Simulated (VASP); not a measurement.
Wanted: the native input for a VASP 6.6.1 run.

| Item | Value |
| --- | --- |
| Task | single point |
| Functional | PBE0 |
| Potentials or basis | VASP PAW PBE potentials, release 64 (Ga_d, B) |
| Cutoff | 420 eV |
| k mesh | 5 × 5 × 4 |
| Occupations | fermi-dirac, width 0.05 eV |
| Spin | no spin polarisation |
| Dipole correction | no |
| Grid for exact exchange (PRECFOCK) | Normal |
| Further INCAR settings | ALGO = Normal; EDIFF = 1e-06; NBANDS = 15 |
| Share of exact exchange | 0.25 |

GaB:

```
CELL_PARAMETERS angstrom
2.68911 0.00000 0.00000
0.00000 2.68911 0.00000
0.00000 0.00000 3.17333
ATOMIC_POSITIONS crystal
Ga 0.50000 0.50000 0.50000
B 0.00000 0.00000 0.00000
```

The input as run:

POSCAR

```
GaB
1.0
    2.6891092566      0.0000000000      0.0000000000
    0.0000000000      2.6891092566      0.0000000000
    0.0000000000      0.0000000000      3.1733256077
Ga B
1 1
Direct
    0.5000000000      0.5000000000      0.5000000000
    0.0000000000      0.0000000000      0.0000000000
```

INCAR.step1

```
SYSTEM = GaB
ALGO = Normal ; EDIFF = 1E-5
ENCUT = 420 ; GGA = PE
GGA_COMPAT = .False. ; ISIF = 2
ISMEAR = -1 ; LASPH = .True.
LCHARG = .False. ; LREAL = .False.
LWAVE = .True. ; NBANDS = 15
NELM = 120 ; PREC = Accurate
SIGMA = 0.05
```

INCAR.step2

```
SYSTEM = GaB
AEXX = 0.25 ; ALGO = Normal
EDIFF = 1E-6 ; ENCUT = 420
GGA = PE ; GGA_COMPAT = .False.
ISIF = 2 ; ISMEAR = -1
ISTART = 1 ; LASPH = .True.
LCHARG = .False. ; LHFCALC = .True.
LREAL = .False. ; LWAVE = .False.
NBANDS = 15 ; NELM = 120
PREC = Accurate ; PRECFOCK = Normal
SIGMA = 0.05
```

KPOINTS

```
k-points
0
Gamma
  5 5 4
  0 0 0
```

Potentials or basis: VASP PAW PBE potentials, release 64 (Ga_d, B).

The run is started by

```console
$ cat potpaw_PBE.64/Ga_d/POTCAR potpaw_PBE.64/B/POTCAR > POTCAR
$ cp INCAR.step1 INCAR
$ mpirun -np 1 vasp_std > vasp.out
$ cp INCAR.step2 INCAR
$ mpirun -np 1 vasp_std > vasp.out
```

It gave:

```yaml
Pressure: -0.2 GPa
Band_gap_on_the_k_mesh: zero (bands 8 and 9 overlap by 8.74 eV)
```

Caveat: the k points lie up to 0.50 Å⁻¹ apart, too coarse for converged energies and pressures of a metal; the PAW data sets were made with another functional, which shifts forces and pressure a little.

Run time: 7.4 min on 1 thread of Intel(R) Xeon(R) Processor (Emerald Rapids) (shared host), peak memory 0.13 GiB.
